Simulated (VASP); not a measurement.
Co4F: relaxation of cell and atoms with PBE

The system is Co4F.

```
CELL_PARAMETERS angstrom
4.01765 0.00000 0.00000
-2.00882 3.47939 0.00000
0.00000 0.00000 4.66861
ATOMIC_POSITIONS crystal
Co 0.50000 0.00000 0.50000
Co 0.00000 0.50000 0.50000
Co 0.50000 0.50000 0.50000
Co 0.00000 0.00000 0.00000
F 0.00000 0.00000 0.50000
```

The cell was generated, and may not be a known phase.

```yaml
Program: VASP 6.6.1
Task: relaxation of cell and atoms
Functional: PBE
Potentials_or_basis: VASP PAW PBE potentials, release 64 (Co, F)
Cutoff: 600 eV
k_mesh: 6 × 6 × 4
Occupations: gaussian, width 0.1 eV
Spin: collinear spin, ferromagnetic start
Starting_moments: "[3.0, 3.0, 3.0, 3.0, 0.0] μB"
Dipole_correction: no
Further_INCAR_settings: ALGO = Normal; EDIFF = 1e-06; IBRION = 2; EDIFFG = -0.04; NSW = 90; ISIF = 3
```

The relaxed volume is 14.70 Å³/atom, the relaxed cell is a = 4.775 Å, b = 4.775 Å, c = 3.722 Å, α = 90.00°, β = 90.00°, γ = 120.00° and the space group after relaxing (to 0.1 Å) is P6/mmm (No. 191). The energy gained by relaxing is 1029.6 meV/atom and the ionic steps are 13. The pressure after relaxing is 0.0 GPa and the net moment is -7.92 μB per cell. The site moments are Co -2.02, -1.91 (each value once); F -0.11 μB and the valence electrons inside the program's atomic spheres are Co 7.96, 7.91 (each value once); F 6.11.

Step by step:
```csv
step,energy change (eV),largest force (eV/Å),pressure (GPa),volume (Å³)
1,0.0000,0.0000,48.69,65.26
2,-2.2224,0.0000,-14.55,107.22
3,-3.4840,0.0000,-2.59,85.16
4,-4.1954,0.0000,-5.30,88.16
5,-4.1966,0.0000,-4.64,87.46
6,-4.6104,0.0000,-4.10,82.62
7,-4.3775,0.0000,2.47,67.68
8,-5.1097,0.0000,-0.61,74.71
9,-5.1421,0.0000,1.20,72.73
10,-5.1417,0.0000,1.58,72.43
11,-5.1448,0.0000,-0.53,73.81
12,-5.1473,0.0000,0.30,73.24
13,-5.1479,0.0000,0.05,73.50
```

Final structure:
```
CELL_PARAMETERS angstrom
4.77523 0.00000 0.00000
-2.38761 4.13547 0.00000
0.00000 0.00000 3.72180
ATOMIC_POSITIONS crystal
Co 0.50000 0.00000 0.50000
Co 0.00000 0.50000 0.50000
Co 0.50000 0.50000 0.50000
Co 0.00000 0.00000 0.00000
F 0.00000 0.00000 0.50000
```

Levels at points of the mesh, in eV from the Fermi level:
Spin up:
```tsv
k point	band 15	band 16	band 17	band 18	band 19	band 20
(0.00, 0.00, 0.00)	0.08	0.08	0.28	0.28	0.39	0.71
(0.50, 0.00, 0.00)	-0.61	-0.40	-0.32	-0.23	-0.23	-0.14
(0.00, 0.00, 0.50)	-0.22	0.00	0.00	0.34	0.35	0.35
(0.50, 0.00, 0.50)	-0.32	-0.29	-0.10	-0.10	0.25	0.45
```
Spin down:
| k point | band 21 | band 22 | band 23 | band 24 | band 25 | band 26 | band 27 | band 28 | band 29 | band 30 |
| --- | --- | --- | --- | --- | --- | --- | --- | --- | --- | --- |
| (0.00, 0.00, 0.00) | -1.46 | -1.46 | -1.29 | -1.29 | -0.43 | 1.60 | 3.96 | 3.96 | 4.80 | 5.61 |
| (0.50, 0.00, 0.00) | -1.81 | -1.68 | -1.58 | -1.55 | -1.35 | -1.30 | 2.00 | 3.02 | 6.94 | 8.41 |
| (0.00, 0.00, 0.50) | -1.53 | -1.53 | -1.45 | -1.45 | -0.43 | 0.80 | 2.78 | 6.43 | 6.43 | 6.83 |
| (0.50, 0.00, 0.50) | -1.48 | -1.44 | -1.19 | -1.12 | -0.42 | 0.18 | 0.26 | 2.82 | 4.04 | 4.27 |

Run time: 43 min on 1 thread of Intel(R) Xeon(R) Platinum 8488C (Sapphire Rapids) (shared host), peak memory 0.3 GiB.

Caveat: a cell axis changed by over 15 % at a fixed basis, so the end point is rough. With open d or f shells a metallic result of PBE can be an artefact of self-interaction; +U or a hybrid may open a gap.
